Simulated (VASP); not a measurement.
Wanted: the native input for a VASP 6.6.1 run.

| Property | Result |
| --- | --- |
| Task | single point |
| Functional | r2SCAN |
| Potentials or basis | VASP PAW PBE potentials, release 64 (Cu, S) |
| Cutoff | 520 eV |
| k mesh | 7 × 7 × 7 |
| Occupations | fermi-dirac, width 0.1 eV |
| Spin | no spin polarisation |
| Dipole correction | no |
| Further INCAR settings | ALGO = Normal; EDIFF = 1e-06; NBANDS = 16 |

CuS:

```
Cu S
1.0
     0.00000    2.43990    2.43990
     2.43990    0.00000    2.43990
     2.43990    2.43990    0.00000
Cu S
1 1
Direct
  0.00000 0.00000 0.00000
  0.50000 0.50000 0.50500
```

The input as run:

POSCAR

```
CuS
1.0
    0.0000000000      2.4399030000      2.4399030000
    2.4399030000      0.0000000000      2.4399030000
    2.4399030000      2.4399030000      0.0000000000
Cu S
1 1
Direct
    0.0000000000      0.0000000000      0.0000000000
    0.5000000000      0.5000000000      0.5050000000
```

INCAR.step1

```
SYSTEM = CuS
ALGO = Normal
EDIFF = 1E-4
ENCUT = 520
GGA = PE
ISMEAR = -1
LASPH = .True.
LCHARG = .False.
LREAL = .False.
LWAVE = .True.
NBANDS = 16
NELM = 80
PREC = Accurate
SIGMA = 0.1
```

INCAR.step2

```
SYSTEM = CuS
ALGO = Normal
EDIFF = 1E-6
ENCUT = 520
ISIF = 2
ISMEAR = -1
ISTART = 1
LASPH = .True.
LCHARG = .False.
LMIXTAU = .True.
LREAL = .False.
LWAVE = .False.
METAGGA = R2SCAN
NBANDS = 16
NELM = 80
PREC = Accurate
SIGMA = 0.1
```

KPOINTS

```
k-points
0
Gamma
  7 7 7
  0 0 0
```

Potentials or basis: VASP PAW PBE potentials, release 64 (Cu, S).

Launch:

```sh
$ cat potpaw_PBE.64/Cu/POTCAR potpaw_PBE.64/S/POTCAR > POTCAR
$ cp INCAR.step1 INCAR
$ mpirun -np 1 vasp_std > vasp.out
$ cp INCAR.step2 INCAR
$ mpirun -np 1 vasp_std > vasp.out
```

It gave:

```json
{"Pressure": "-1.4 GPa", "Largest force": "0.065 eV/Å"}
```

Caveat: the PAW data sets were made with another functional, which shifts forces and pressure a little.

Run time: 73 s on 1 thread of Intel(R) Xeon(R) 6975P-C (Granite Rapids) (shared host), peak memory 0.17 GiB.
